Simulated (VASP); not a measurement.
A run of VASP 6.6.1 is set up as follows.

Contents of INCAR:

```
SYSTEM = Hf2ZrTe6
  PREC = Accurate
  ENCUT = 500
  EDIFF = 1E-6
  ISMEAR = 0
  SIGMA = 0.1
  LREAL = .False.
  LASPH = .True.
  NELM = 120
  ALGO = Normal
  ISIF = 2
  LWAVE = .False.
  LCHARG = .True.
  GGA = PE
  IVDW = 12
  LELF = .True.
  LVHAR = .True.
  NBANDS = 44
  GGA_COMPAT = .False.
```

KPOINTS

```
Automatic mesh
0
Gamma
  6 6 6
  0 0 0
```

File POSCAR:

```
Hf2ZrTe6
1.0
    3.4474327023      1.9903761987      7.1603049000
   -3.4474327023      1.9903761987      7.1603049000
    0.0000000000     -3.9807523974      7.1603049000
Zr Hf Te
1 2 6
Direct
    0.0000000000      0.0000000000      0.0000000000
    0.3333540000      0.3333540000      0.3333540000
    0.6666460000      0.6666460000      0.6666460000
    0.0826810000      0.7472970000      0.4181890000
    0.4181890000      0.0826810000      0.7472970000
    0.7472970000      0.4181890000      0.0826810000
    0.9173190000      0.2527030000      0.5818110000
    0.2527030000      0.5818110000      0.9173190000
    0.5818110000      0.9173190000      0.2527030000
```

Potentials or basis: VASP PAW PBE potentials, release 64 (Zr_sv, Hf_pv, Te).

Command:

```console
$ cat potpaw_PBE.64/Zr_sv/POTCAR potpaw_PBE.64/Hf_pv/POTCAR potpaw_PBE.64/Te/POTCAR > POTCAR
$ mpirun -np 1 vasp_std > vasp.out
```

Problem. What does it give for the dispersion energy per atom?

Solution. -0.405 eV.

Problem. Predict the pressure.

Solution. -2.1 GPa.

Problem. Predict the band gap on the k mesh.

Solution. Zero (bands 34 and 35 overlap by 0.52 eV).

Forces in eV/Å, atoms in the order of the input:
```
Zr   0.000  0.000  0.000
Hf   0.000  0.000  0.000
Hf   0.000  0.000  0.000
Te   0.009 -0.016 -0.002
Te   0.009  0.016 -0.002
Te  -0.018  0.000 -0.002
Te  -0.009  0.016  0.002
Te   0.018  0.000  0.002
Te  -0.009 -0.016  0.002
```

Caveat: spin-orbit coupling is left out, which moves the levels of the heavy elements.

The PBE+D3(BJ) single point behind this (9 atoms in its input) needed 17 min of wall time on one MPI rank of virtual AMD Turin. The host was shared, so the time is rough.
